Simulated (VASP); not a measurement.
# B16P16H (a cell with a defect): single point with PBE

The system is B16P16H (a cell with a defect).

```xyz
33
Lattice="-4.5482 -4.5482 4.5482 4.5482 4.5482 4.5482 -4.5482 4.5482 -4.5482" Properties=species:S:1:pos:R:3 pbc="T T T"
B    -0.0406    2.3457    2.2944
B     0.0021    0.0381    4.5674
B     2.2753    2.2983    4.5656
B    -4.5428    2.2984    2.2873
B    -2.2805    4.5907    2.2930
B    -4.5446    2.3029   -2.2603
B     0.0393    4.5729    0.0509
B    -2.2722    2.3026    4.5642
B    -4.5413    0.0378    0.0146
B    -2.2715    2.2993    0.0269
B     2.2830    4.5773    2.2950
B    -4.5312   -2.2508    2.2886
B    -2.2670    0.0439    2.2780
B    -0.0140   -0.0008   -0.0024
B    -2.2680   -2.1997    4.5167
B    -2.1107    4.4141   -2.0994
P     0.9627    1.3417    0.9756
P    -3.4268    3.4185   -1.0935
P    -1.0686    5.7170   -1.0561
P    -3.4062    1.1678    1.1520
P    -1.1597    3.4697    1.1518
P     1.1574    5.7197    1.1696
P    -3.4081   -1.0767    3.3983
P    -1.1376    1.1666    3.4240
P     1.1456    3.4451    3.4228
P    -1.1403    1.1772   -1.1287
P    -1.1379   -1.1030    5.7052
P     1.1413    1.1665    5.7022
P    -1.1399   -1.1107    1.1597
P    -3.3998    3.4375    3.4202
P    -5.6849    1.1668   -1.1252
P    -5.6517   -1.1327    1.1349
H     2.0194    0.9848    1.9756
```

This cell differs from its parent crystal: with an interstitial atom, then relaxed in part.

| Quantity | Value |
| --- | --- |
| Program | VASP 6.6.1 |
| Task | single point |
| Functional | PBE |
| Potentials or basis | VASP PAW PBE potentials, release 64 (B, P, H) |
| Cutoff | 520 eV |
| k mesh | 2 × 2 × 2, shifted |
| Occupations | gaussian, width 0.01 eV |
| Spin | no spin polarisation |
| Dipole correction | no |
| Charge | 1 |
| Further INCAR settings | LREAL = Auto; ALGO = Normal; EDIFF = 1e-07; NBANDS = 86; NELECT = 128.0 |

```yaml
Largest_force: 0.043 eV/Å
```

Forces on the atoms (eV/Å):
```
B   -0.006  0.004  0.002
B    0.000 -0.001  0.001
B   -0.001 -0.002  0.000
B    0.001 -0.002 -0.001
B    0.000 -0.002 -0.002
B    0.000 -0.004 -0.002
B   -0.001  0.000 -0.001
B   -0.001 -0.003  0.000
B    0.000 -0.002 -0.001
B   -0.002 -0.002  0.001
B    0.000  0.000 -0.001
B    0.000 -0.002 -0.002
B   -0.002 -0.002  0.000
B    0.000 -0.002 -0.003
B    0.001  0.004 -0.005
B    0.003 -0.022  0.003
P    0.028 -0.010  0.027
P    0.007  0.003  0.004
P   -0.004 -0.006 -0.003
P    0.001  0.003  0.000
P    0.001  0.002  0.000
P    0.001 -0.003 -0.001
P    0.001  0.000  0.002
P    0.002  0.004 -0.001
P   -0.002  0.002 -0.001
P    0.000  0.004 -0.001
P   -0.001  0.002 -0.001
P    0.000  0.002  0.002
P    0.002  0.003  0.000
P   -0.001  0.005  0.001
P   -0.001  0.004  0.002
P    0.003  0.004  0.007
H   -0.028  0.020 -0.025
```

Levels at points of the mesh, in eV from the Fermi level:
```
           k point  band 60  band 61  band 62  band 63  band 64  band 65  band 66  band 67  band 68  band 69
(0.25, 0.25, 0.25)    -0.14    -0.12    -0.08    -0.08    -0.07     2.08     3.25     3.42     3.46     3.47
```

Wall time 2.2 min on 1 thread of Intel(R) Xeon(R) 6975P-C (Granite Rapids), on a shared host, peak memory 0.5 GiB.

Caveat: the cell carries a net charge on a neutralising background, which shifts energy and pressure; the cell differs from its parent crystal (with an interstitial atom, then relaxed in part); the cell is charged against a uniform background, so pressure and absolute levels hang on convention.
